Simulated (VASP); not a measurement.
# TiB (I-4m2) in VASP: notebook

The runs below take TiB through single point, with LDA.

Program: VASP 6.6.1. These are calculated values, not measurements. Logs are shortened: lines on timing, memory, paths and dates and some standing lists are left out, and cuts for length are marked.

### Step 1. The cell of the first run

Symmetry: I-4m2, No. 119, tetragonal system. Conventional cell: a = 2.971 Å, b = 2.971 Å, c = 4.076 Å, α = 90.00°, β = 90.00°, γ = 90.00°. Ti (site symmetry -4m2) has 4 B at 1.80 Å within 2.4 Å. Within 2.4 Å of B (site symmetry -4m2) lie 4 Ti at 1.80 Å.

### Step 2. Single point, LDA (strain -0.0300 x Voigt [0, 0, 1, 0, 0, 0])

INCAR

```
PREC     = Accurate       # precision mode
ENCUT    = 520            # plane-wave cutoff, eV
EDIFF    = 1E-6           # SCF threshold, eV
ISMEAR   = 0              # smearing method
SIGMA    = 0.15           # smearing width, eV
LREAL    = F              # projectors in reciprocal space
LASPH    = T              # aspherical terms in the spheres
NELM     = 60             # most SCF steps
ALGO     = Normal         # electronic algorithm
ISIF     = 2              # what is computed and relaxed
LWAVE    = F              # write WAVECAR
LCHARG   = F              # write CHGCAR
NBANDS   = 14             # bands
```

KPOINTS

```
regular mesh
0
Gamma
  20 20 20
```

POSCAR

```
TiB
1.0
    0.0000000000      2.1010000000      2.0379700000
    2.1010000000      0.0000000000      2.0379700000
    2.1010000000      2.1010000000      0.0000000000
Ti B
1 1
Direct
    0.7500000000      0.7500000000      0.7500000000
    0.0000000000      0.0000000000      0.0000000000
```

Potentials or basis: VASP PAW LDA potentials, release 64 (Ti_sv, B).

Command:

```console
> cat potpaw_LDA.64/Ti_sv/POTCAR potpaw_LDA.64/B/POTCAR > POTCAR
> mpirun -np 1 vasp_std > vasp.out
```

OUTCAR:

```text
PREC = Accurate
   ENCUT = 520
   EDIFF = 1E-6
   ISMEAR = 0
   LREAL = F
   LASPH = T
   NELM = 60
   ISIF = 2

 ion  position               nearest neighbor table
   1  0.750  0.750  0.750-   2 1.80   2 1.80   2 1.80   2 1.80
   2  0.000  0.000  0.000-   1 1.80   1 1.80   1 1.80   1 1.80

  LATTYP: Found a body centered tetragonal cell.
 ALAT       =     2.9712626945
 C/A-ratio  =     1.3717871555

  Lattice vectors:

 A1 = (   0.0000000000,  -2.1010000000,  -2.0379700000)
 A2 = (   0.0000000000,   2.1010000000,  -2.0379700000)
 A3 = (   2.1010000000,   0.0000000000,   2.0379700000)

Analysis of symmetry for initial positions (statically):
=====================================================================
 Subroutine PRICEL returns:
 Original cell was already a primitive cell.

 Routine SETGRP: Setting up the symmetry group for a
 body centered tetragonal supercell.

 Subroutine GETGRP returns: Found  8 space group operations
 (whereof  8 operations were pure point group operations)
 out of a pool of 16 trial point group operations.

The static configuration has the point symmetry D_2d.

Analysis of symmetry for dynamics (positions and initial velocities):
=====================================================================
 Subroutine PRICEL returns:
 Original cell was already a primitive cell.

 Routine SETGRP: Setting up the symmetry group for a
 body centered tetragonal supercell.

 Subroutine GETGRP returns: Found  8 space group operations
 (whereof  8 operations were pure point group operations)
 out of a pool of 16 trial point group operations.

The dynamic configuration has the point symmetry D_2d.

 Subroutine INISYM returns: Found  8 space group operations
 (whereof  8 operations are pure point group operations),
 and found     1 'primitive' translations

----------------------------------------------------------------------------------------

                                     Primitive cell

  volume of cell :      17.9920

  direct lattice vectors                    reciprocal lattice vectors
     0.000000000  2.101000000  2.037970000    -0.237981913  0.237981913  0.245342179
     2.101000000  0.000000000  2.037970000     0.237981913 -0.237981913  0.245342179
     2.101000000  2.101000000  0.000000000     0.237981913  0.237981913 -0.245342179

  length of vectors
     2.927033092  2.927033092  2.971262695     0.416489576  0.416489576  0.416489576

  position of ions in fractional coordinates (direct lattice)
     0.750000000  0.750000000  0.750000000
     0.000000000  0.000000000  0.000000000

  ion indices of the primitive-cell ions
   primitive index   ion index
                 1           1
                 2           2

----------------------------------------------------------------------------------------

 KPOINTS: regular mesh

Automatic generation of k-mesh.
 Grid dimensions read from file:
 generate k-points for:   20   20   20

 Generating k-lattice:

  Cartesian coordinates                     Fractional coordinates (reciprocal lattice)
    -0.011899096  0.011899096  0.012267109     0.050000000  0.000000000  0.000000000
     0.011899096 -0.011899096  0.012267109     0.000000000  0.050000000  0.000000000
     0.011899096  0.011899096 -0.012267109    -0.000000000 -0.000000000  0.050000000

  Length of vectors
     0.020824479  0.020824479  0.020824479

  Shift w.r.t. Gamma in fractional coordinates (k-lattice)
     0.000000000  0.000000000  0.000000000

 Subroutine IBZKPT returns following result:
 ===========================================

 Found    641 irreducible k-points:

 Following reciprocal coordinates:
            Coordinates               Weight
  0.000000  0.000000  0.000000      1.000000
  0.050000 -0.000000  0.000000      8.000000
  0.100000  0.000000  0.000000      8.000000
  0.150000  0.000000  0.000000      8.000000
  0.200000  0.000000  0.000000      8.000000
  0.250000  0.000000  0.000000      8.000000
[... 16 lines left out ...]
 -0.400000  0.050000  0.000000      8.000000
 -0.350000  0.050000  0.000000      8.000000
 [... further k-points ...]
   k-points           NKPTS =    641   k-points in BZ     NKDIM =    641   number of bands    NBANDS=     14
   number of dos      NEDOS =    301   number of ions     NIONS =      2
   total plane-waves  NPLWV =  13824
   dimension x,y,z NGX =    24 NGY =   24 NGZ =   24
   dimension x,y,z NGXF=    48 NGYF=   48 NGZF=   48
   ions per type =               1   1
   NGX,Y,Z   is equivalent  to a cutoff of  13.63, 13.63, 13.43 a.u.
   NGXF,Y,Z  is equivalent  to a cutoff of  27.26, 27.26, 26.86 a.u.
 SYSTEM =  unknown system
   PREC   = accura    normal or accurate (medium, high low for compatibility)
   ISTART =      0    job   : 0-new  1-cont  2-samecut
   ICHARG =      2    charge: 1-file 2-atom 10-const
   ISPIN  =      1    spin polarized calculation?
   LNONCOLLINEAR =      F non collinear calculations
   LSORBIT =      F    spin-orbit coupling
   LASPH  =      T    aspherical Exc in radial PAW
   ENCUT  =  520.0 eV  38.22 Ry    6.18 a.u.   5.44  5.44  5.52*2*pi/ulx,y,z
   NELM   =     60;   NELMIN=  2; NELMDL= -5     # of ELM steps
   EDIFF  = 0.1E-05   stopping-criterion for ELM
   LREAL  =      F    real-space projection
   EDIFFG = 0.1E-04   stopping-criterion for IOM
   NSW    =      0    number of steps for IOM
   IBRION =     -1    ionic relax: 0-MD 1-quasi-New 2-CG
   NFREE  =      0    steps in history (QN), initial steepest desc. (CG)
   ISIF   =      2    stress and relaxation
   ISYM   =      2    0-nonsym 1-usesym 2-fastsym
   POTIM  = 0.5000    time-step for ionic-motion
   TEBEG  =    0.0;   TEEND  =   0.0 temperature during run
   PSTRESS=    0.0 pullay stress
   NELECT =      15.0000    total number of electrons
   NUPDOWN=      -1.0000    fix difference up-down
   EMIN   =  10.00;   EMAX   =-10.00  energy-range for DOS
   EFERMI =   0.00;   METHOD = LEGACY
   ISMEAR =     0;   SIGMA  =   0.15  broadening in eV -4-tet -1-fermi 0-gaus
   EFERMI_NEDOS =   21; number of points for ismear=-14 and -15
   IALGO  =     38    algorithm
   IMIX   =      4    mixing-type and parameters
     AMIX     =   0.40;   BMIX     =  1.00
     AMIX_MAG =   1.60;   BMIX_MAG =  1.00
  volume/ion in A,a.u.               =       9.00        60.71
  Fermi-wavevector in a.u.,A,eV,Ry     =   1.540797  2.911683 32.300964  2.374054
  Thomas-Fermi vector in A             =   2.646833
   LORBIT       =      0    0 simple, 1 ext, 2 COOP (PROOUT), +10 PAW based schemes
   GGA     = CA    functional components
   LHFCALC =     F    Hartree Fock is set to
   AEXX    =    0.0000 exact exchange contribution
   IVDW    =     0    specifies the selected vdW correction
   LEPSILON=     F    determine dielectric tensor
   LRPA    =     F    only Hartree local field effects (RPA)
 non-spin polarized calculation
 Gauss-broadening in eV      SIGMA  =   0.15
  energy-cutoff  :      520.00
  volume of cell :       17.99
 maximum number of plane-waves:       515
 NGX is ok and might be reduce to    24

 number of electron      14.9999996 magnetization

 Free energy of the ion-electron system (eV)
  ---------------------------------------------------
  ext. energy  EPLUGINS =         0.00000000
  ---------------------------------------------------
  free energy    TOTEN  =       -11.63299859 eV

  energy without entropy =      -11.62469746  energy(sigma->0) =      -11.62884803

 E-fermi :   9.5518     XC(G=0): -13.1569

 val. band max:        9.5417171843   @ k =  -0.3000   0.5000   0.2000
 cond. band min:       9.5533301528   @ k =  -0.2000   0.5000   0.3000
 fundamental gap:      0.0116129685
 Fermi energy:         9.5518389058

 k-point     1 :       0.0000    0.0000    0.0000
  band No.  band energies     occupation
      1     -44.6088      2.00000
      2     -21.0581      2.00000
      3     -21.0581      2.00000
      4     -21.0267      2.00000
      5       0.6306      2.00000
      6       7.4937      2.00000
      7       7.4937      2.00000
      8       7.5992      2.00000
      9      12.6426      0.00000
     10      12.9982      0.00000
     11      22.2316      0.00000
     12      22.3843      0.00000
     13      22.3843      0.00000
     14      22.8563      0.00000

 k-point     2 :       0.0500   -0.0000    0.0000
  band No.  band energies     occupation
      1     -44.6055      2.00000
      2     -21.0761      2.00000
      3     -21.0618      2.00000
      4     -21.0344      2.00000
      5       0.7045      2.00000
      6       7.4818      2.00000
      7       7.5257      2.00000
      8       7.6185      2.00000
      9      12.6135      0.00000
     10      12.9624      0.00000
     11      22.1581      0.00000
     12      22.4185      0.00000
     13      22.4636      0.00000
     14      22.8224      0.00000

 k-point     3 :       0.1000    0.0000    0.0000
  band No.  band energies     occupation
      1     -44.5958      2.00000
      2     -21.1380      2.00000
      3     -21.0724      2.00000
      4     -21.0465      2.00000
      5       0.9217      2.00000
      6       7.4179      2.00000
      7       7.6153      2.00000
      8       7.7043      2.00000
      9      12.5421      0.00000
     10      12.8699      0.00000
     11      21.8163      0.00000
     12      22.4918      0.00000
     13      22.7089      0.00000
     14      22.8156      0.00000
[... 324 lines left out ...]
 k-point    23 :      -0.4000    0.0500    0.0000
  band No.  band energies     occupation
      1     -44.4787      2.00000
      2     -21.8668      2.00000
      3     -21.1935      2.00000
      4     -21.1662      2.00000
      5       3.8652      2.00000
      6       7.0867      2.00000
      7       8.1483      2.00000
      8       8.3603      2.00000
      9      13.3268      0.00000
     10      13.6564      0.00000
     11      16.1485      0.00000
     12      20.0659      0.00000
     13      20.4820      0.00000
     14      22.3966      0.00000

 k-point    24 :      -0.3500    0.0500    0.0000
  band No.  band energies     occupation
      1     -44.4925      2.00000
      2     -21.7837      2.00000
      3     -21.1758      2.00000
      4     -21.1578      2.00000
      5       3.5015      2.00000
      6       7.0226      2.00000
      7       8.1515      2.00000
      8       8.3416      2.00000
      9      12.9104      0.00000
     10      13.4258      0.00000
     11      16.9247      0.00000
     12      20.5211      0.00000
     13      21.1058      0.00000
     14      22.7038      0.00000

 [... further k-points ...]

------------------------ aborting loop because EDIFF is reached ----------------------------------------

  FORCE on cell =-STRESS in cart. coord.  units (eV):
  Direction    XX          YY          ZZ          XY          YZ          ZX
  --------------------------------------------------------------------------------------
  -------------------------------------------------------------------------------------
  Total       13.6025396     13.6025396     12.7675855      0.0000000     -0.0000000      0.0000000
  in kB     1211.2971438   1211.2971438   1136.9450339      0.0000000     -0.0000000      0.0000000
  external PRESSURE =    1186.5131072 kB  Pullay stress =       0.0000000 kB

 VOLUME and BASIS-vectors are now :
 -----------------------------------------------------------------------------
  energy-cutoff  :      520.00
  volume of cell :       17.99
      direct lattice vectors                 reciprocal lattice vectors
     0.000000000  2.101000000  2.037970000    -0.237981913  0.237981913  0.245342179
     2.101000000  0.000000000  2.037970000     0.237981913 -0.237981913  0.245342179
     2.101000000  2.101000000  0.000000000     0.237981913  0.237981913 -0.245342179

 POSITION                                       TOTAL-FORCE (eV/Angst)
 -----------------------------------------------------------------------------------
      3.15150      3.15150      3.05696         0.000000      0.000000      0.000000
      0.00000      0.00000      0.00000        -0.000000     -0.000000     -0.000000
 -----------------------------------------------------------------------------------
    total drift:                                0.000002      0.000002     -0.000003

  FREE ENERGIE OF THE ION-ELECTRON SYSTEM (eV)
  ---------------------------------------------------
  free  energy   TOTEN  =       -11.6329985935 eV

  energy  without entropy=      -11.6246974602  energy(sigma->0) =      -11.62884803
```

It took 54 s on 1 thread of Intel Xeon 6975P-C (Granite Rapids), shared host; peak memory 0.27 GiB.

Results:

| Property | Result |
| --- | --- |
| Free energy | -11.6330 eV |
| Pressure | 118.7 GPa |
| Band gap on the k mesh | zero (an odd number of electrons rules out a gap without spin polarisation) |

Stress tensor (GPa, compression positive):
```
121.13   0.00   0.00
  0.00 121.13   0.00
  0.00   0.00 113.69
```

Caveat: the cell differs from its parent crystal (strain -0.0300 x Voigt [0, 0, 1, 0, 0, 0]); the stress differs along the axes, from 114 to 121 GPa; an odd number of electrons without spin polarisation forces a metal; a magnetic or distorted state may lie lower.

[end of part 1 of 2]
